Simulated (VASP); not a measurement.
The system is BeCdS4.

```
CELL_PARAMETERS angstrom
5.01961 0.00000 0.00000
0.00000 5.01961 0.00000
0.00000 0.00000 5.01961
ATOMIC_POSITIONS crystal
Be 0.00000 0.00000 0.00000
Cd 0.50000 0.50000 0.50000
S 0.22356 0.22356 0.22356
S 0.77644 0.77644 0.22356
S 0.77644 0.22356 0.77644
S 0.22356 0.77644 0.77644
```

The cell was generated, and may not be a known phase.

| Item | Value |
| --- | --- |
| Program | VASP 6.6.1 |
| Task | relaxation of cell and atoms |
| Functional | PBE |
| Potentials or basis | VASP PAW PBE potentials, release 64 (Be, Cd, S) |
| Cutoff | 600 eV |
| k mesh | 3 × 3 × 3 |
| Occupations | gaussian, width 0.2 eV |
| Spin | no spin polarisation |

At the start: pressure 5.6 GPa; volume 21.08 Å³/atom.

Question: Where does the relaxation end?

Answer: Over 5 steps the energy falls by 34.8 meV/atom and the volume is 23.24 Å³/atom (+10.3 %); space group P-43m (No. 215, to 0.1 Å) before and after.

The path:
```
step  energy change (eV)  largest force (eV/Å)  pressure (GPa)  volume (Å³)
   1              0.0000                0.3229            5.56       126.48
   2             -0.2056                0.1303           -0.38       140.34
   3             -0.2076                0.0941            0.08       138.94
   4             -0.2076                0.1010           -0.01       139.20
   5             -0.2087                0.0294           -0.06       139.45
```

Final structure:
```
Be Cd S
1.0
     5.18566    0.00000    0.00000
     0.00000    5.18566    0.00000
     0.00000    0.00000    5.18566
Be Cd S
1 1 4
Direct
  0.00000 0.00000 0.00000
  0.50000 0.50000 0.50000
  0.22472 0.22472 0.22472
  0.77528 0.77528 0.22472
  0.77528 0.22472 0.77528
  0.22472 0.77528 0.77528
```

Caveat: the k points lie up to 0.40 Å⁻¹ apart in the final cell, too coarse for converged energies and pressures of a metal.

Cost: the PBE cell relaxation behind this (6 atoms in its input) took 78 s on one MPI rank of Intel Xeon (Emerald Rapids). Command: `mpirun -np 1 vasp_std > vasp.out`. The host was shared with other jobs.
